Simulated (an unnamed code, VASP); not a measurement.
# One calculation of BiPO, two programs

```
CELL_PARAMETERS angstrom
3.42364 0.00000 0.00000
-1.71182 2.96496 0.00000
0.00000 0.00000 5.81538
ATOMIC_POSITIONS crystal
Bi 0.66667 0.33333 0.62702
P 0.00000 0.00000 0.02161
O 0.33333 0.66667 0.42742
```

Alike in both runs: functional PBE; dispersion D3(BJ); k mesh 15 × 15 × 8; occupations gaussian, width 0.1 eV; no spin polarisation.

The unnamed code relaxed the structure, and its values are those at the end. VASP's run is a single point on that final structure, the one shown.

```csv
,VASP,unnamed code
version,VASP 6.6.1,unnamed code
potentials or method,"VASP PAW PBE potentials, release 64 (Bi_d, P, O), cutoff 520 eV","scalar-relativistic, plane waves, PAW"
valence electrons in the cell,26,26
```

VASP gave:

| Quantity | Value |
| --- | --- |
| gap on the k mesh at the Fermi level (eV) | none |
| pressure (GPa) | 0.1 |
| rms of the force components (eV/Å) | 0.017 |

Question: Estimate the unnamed code's values.

Answer: gap on the k mesh at the Fermi level (eV): none; pressure (GPa): 0.0; rms of the force components (eV/Å): 0.000.

A gap of «none» marks a metal or a gap that the smearing closes.

Spin-orbit coupling is off throughout.

How long it took:

|  | unnamed code | VASP |
| --- | --- | --- |
| wall time | 93 s | not given |
| run on | 1 thread | 1 core |
| processor | Intel Xeon 6975P-C (Granite Rapids) | AMD EPYC 9R45 (Zen 5) |
| launch command | `dft run input.yaml --threads 1 --pin off --max-ram 2048MiB --backend cpu --events-out ev --progress --plain --runs-dir out` | `mpirun -np 1 vasp_std > vasp.out` |

Each run was timed once on a shared host, so it is rough. The unnamed code's time covers its whole relaxation, of 10 steps. The unnamed code was a development build. These times show the scale of the cost.
